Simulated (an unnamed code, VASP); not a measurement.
## Si4P: VASP beside the unnamed code

The input INCAR:

```
PREC = Accurate ; ENCUT = 600
EDIFF = 1E-6 ; ISMEAR = 0
SIGMA = 0.1 ; LREAL = F
LASPH = T ; NELM = 100
ALGO = Normal ; ISIF = 3
LWAVE = F ; LCHARG = F
GGA = PE ; IBRION = 2
NSW = 90 ; EDIFFG = -0.04
```

Contents of KPOINTS:

```
Automatic mesh
0
Gamma
  6 6 4
```

POSCAR

```
Si4P
1.0
    3.1719307600      0.0000000000      0.0000000000
    0.0066772200      3.8791819000      0.0000000000
    1.5789622400      1.2799880300      4.5629437700
Si P
4 1
Direct
    0.8888540300      0.6072760200      0.7080580000
    0.2926819900      0.2066040000      0.8889120200
    0.7073180100      0.7933960000      0.1110879800
    0.1111459700      0.3927239800      0.2919420000
    0.5000000000      0.0000000000      0.5000000000
```

Input for the unnamed code:

```yaml
crystal:
  lattice:
    - [3.17193076, 0.0, 0.0]
    - [0.00667722, 3.8791819, 0.0]
    - [1.57896224, 1.27998803, 4.56294377]
  atoms:
    - { symbol: Si, position: [0.88885403, 0.60727602, 0.708058] }
    - { symbol: Si, position: [0.29268199, 0.206604, 0.88891202] }
    - { symbol: Si, position: [0.70731801, 0.793396, 0.11108798] }
    - { symbol: Si, position: [0.11114597, 0.39272398, 0.291942] }
    - { symbol: P, position: [0.5, 0.0, 0.5] }
basis:
  ecutwfc: 420
kpoints:
  mp_grid: { grid: [6, 6, 4] }
hamiltonian:
  xc: pbe
scf:
  occupations: { method: gaussian, width: 0.1 }
  lower_state_search: "off"
output:
  forces: true
  stress: true
  eigenvalues: true
relax:
  adjacent_minimum: "off"
  f_tol: 0.04
  max_steps: 70
  cell: { stress_tol: 0.4 }
```

Alike in both runs: task relaxation of cell and atoms; functional PBE; k mesh 6 × 6 × 4; occupations gaussian, width 0.1 eV; no spin polarisation.

```csv
,VASP,unnamed code
version,VASP 6.6.1,unnamed code
potentials or method,"VASP PAW PBE potentials, release 64 (Si, P), cutoff 600 eV","scalar-relativistic, plane waves, PAW"
valence electrons in the cell,21,21
```

```tsv
	VASP	unnamed code	unnamed code less VASP
gap on the k mesh at the Fermi level, each at its own relaxed structure (eV)	none	none	-
relaxed volume (Å³/atom)	15.89	15.88	-0.012
relaxed length of the cell vector where the two differ most in proportion (Å)	3.523	3.570	+0.0478
```

A gap of «none» marks a metal or a gap that the smearing closes.

Noted on VASP's run: the volume moved by over 15 %.

Run times:

|  | VASP | unnamed code |
| --- | --- | --- |
| wall time | not given | 24 s |
| run on | 1 core | 1 thread |
| processor | Intel Xeon 8259CL | AMD EPYC 9R14 (Zen 4) |
| launch command | `mpirun -np 1 vasp_std > vasp.out` | `dft run input.yaml --threads 1 --pin off --max-ram 2560MiB --backend cpu --events-out ev --progress --plain --runs-dir out` |

Each run was timed once on a shared host, so it is rough. The unnamed code's time covers its whole relaxation, of 9 steps. The unnamed code was a development build.
